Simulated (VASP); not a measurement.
**B3N: relaxation of cell and atoms with PBE**

B3N:

```xyz
4
Lattice="3.8500 0.0000 0.0000 -1.9250 3.3342 0.0000 0.0000 0.0000 3.0560" Properties=species:S:1:pos:R:3 pbc="T T T"
B     0.0000    2.2228    0.0000
B     1.9250    1.1114    0.0000
B     0.0000    0.0000    0.0000
N     0.0000    0.0000    1.5280
```

The cell was generated, and may not be a known phase.

```json
{
 "Program": "VASP 6.6.1",
 "Task": "relaxation of cell and atoms",
 "Functional": "PBE",
 "Potentials or basis": "VASP PAW PBE potentials, release 64 (B, N)",
 "Cutoff": "600 eV",
 "k mesh": "6 × 6 × 6",
 "Occupations": "gaussian, width 0.2 eV",
 "Spin": "no spin polarisation",
 "Dipole correction": "no",
 "Further INCAR settings": "ALGO = Normal; EDIFF = 1e-07; IBRION = 2; EDIFFG = -0.08; NSW = 36; ISIF = 3"
}
```

* Relaxed volume: 7.16 Å³/atom
* Relaxed cell: a = 3.209 Å, b = 3.209 Å, c = 3.214 Å, α = 90.00°, β = 90.00°, γ = 120.00°
* Space group after relaxing (to 0.1 Å): P6/mmm (No. 191)
* Energy gained by relaxing: 375.3 meV/atom
* Ionic steps: 10
* Pressure after relaxing: 1.1 GPa
* Band gap on the k mesh: zero (bands 7 and 8 overlap by 1.85 eV)

Stress tensor (GPa, compression positive):
```
1.44 0.00 0.00
0.00 1.44 0.00
0.00 0.00 0.29
```

Step by step:
```tsv
step	energy change (eV)	largest force (eV/Å)	pressure (GPa)	volume (Å³)
1	0.0000	0.0000	-30.02	39.23
2	-0.8038	0.0000	13.17	29.69
3	-0.8838	0.0000	-0.78	31.48
4	-1.1698	0.0000	1.84	29.93
5	-1.0253	0.0000	41.42	25.00
6	-1.3625	0.0000	10.25	28.15
7	-1.3782	0.0000	18.18	27.08
8	-1.4825	0.0000	2.14	28.45
9	-1.4876	0.0000	4.70	28.19
10	-1.5011	0.0000	1.06	28.65
```

Final structure:
```
B N
1.0
     3.20863    0.00000    0.00000
    -1.60432    2.77876    0.00000
     0.00000    0.00000    3.21387
B N
3 1
Direct
  0.33333 0.66667 0.00000
  0.66667 0.33333 0.00000
  0.00000 0.00000 0.00000
  0.00000 0.00000 0.50000
```

Levels at points of the mesh, in eV from the Fermi level:
| k point | band 4 | band 5 | band 6 | band 7 | band 8 | band 9 | band 10 | band 11 |
| --- | --- | --- | --- | --- | --- | --- | --- | --- |
| (0.00, 0.00, 0.00) | -5.20 | -5.20 | -2.96 | -2.96 | 1.87 | 2.56 | 2.56 | 4.98 |
| (0.50, 0.00, 0.00) | -7.62 | -7.43 | -0.57 | 0.09 | 0.24 | 0.55 | 4.25 | 8.73 |
| (0.00, 0.00, 0.50) | -3.02 | -2.60 | -2.60 | -2.00 | -1.48 | -1.48 | -1.43 | 6.46 |
| (0.50, 0.00, 0.50) | -7.39 | -6.65 | -2.64 | -2.23 | 1.06 | 4.59 | 4.62 | 9.87 |

It took 79 s on 1 thread of Intel Xeon 8481C, on a shared host, peak memory 0.17 GiB.

Caveat: the volume moved by over 15 % at a fixed basis, so the end points are rough.
